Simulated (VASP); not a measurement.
Input of a VASP 6.6.1 run:

INCAR

```
SYSTEM = KH8O4F
ALGO     = Normal         ! electronic algorithm
EDIFF    = 1E-6           ! SCF threshold, eV
ENCUT    = 520            ! plane-wave cutoff, eV
GGA      = PE             ! functional
ISIF     = 2              ! what is computed and relaxed
ISMEAR   = -1             ! smearing method
IVDW     = 12             ! dispersion correction
LASPH    = .True.         ! aspherical terms in the spheres
LCHARG   = .False.        ! write CHGCAR
LREAL    = .False.        ! projectors in reciprocal space
LWAVE    = .False.        ! write WAVECAR
NBANDS   = 37             ! bands
NELM     = 80             ! most SCF steps
PREC     = Accurate       ! precision mode
SIGMA    = 0.05           ! smearing width, eV
```

Contents of KPOINTS:

```
k-points
0
Gamma
  1 1 1
  0 0 0
```

POSCAR

```
KH8O4F
1.0
    5.9739610000      0.0000000000      0.0000000000
    0.0000000000      5.9739610000      0.0000000000
    0.0000000000      0.0000000000      5.9739610000
O H K F
4 8 1 1
Direct
    0.1352588448      0.6724807784      0.6307670971
   -0.0443351672      0.1473890249      1.0091646604
    0.4049657702      0.5658099028      0.0239409048
    0.5590820320      0.8558790241      0.4817861232
    0.0163193456      0.7747432874      0.5855405038
    0.1346508248      0.5495446848      0.5097451865
    0.0234320753      0.2311987668      1.1396622137
    0.0467350125      0.0133048261      0.9953897038
    0.3127989175      0.4879287106      0.1395269310
    0.2935072364      0.6124558492     -0.0882252892
    0.4090886984      0.8130388123      0.5372073924
    0.5464990455      0.8254227419      0.3210556489
    0.6968638842      0.3121518802      0.6839878004
    0.1383692801      0.3688417105      0.3408795232
```

Potentials or basis: VASP PAW PBE potentials, release 64 (O, H, K_sv, F).

The run is started by

```console
$ cat potpaw_PBE.64/O/POTCAR potpaw_PBE.64/H/POTCAR potpaw_PBE.64/K_sv/POTCAR potpaw_PBE.64/F/POTCAR > POTCAR
$ mpirun -np 1 vasp_gam > vasp.out
```

(1) What does it give for the dispersion energy per atom?

(2) Estimate the largest force.

## Answers

(1) -0.036 eV.

(2) 0.189 eV/Å.

Caveat: the k points lie up to 1.05 Å⁻¹ apart.

The PBE+D3(BJ) single point behind this (14 atoms in its input) took 19 s on one MPI rank of Intel Xeon Platinum 8259CL (Skylake/Cascade Lake). The host was shared with other jobs.
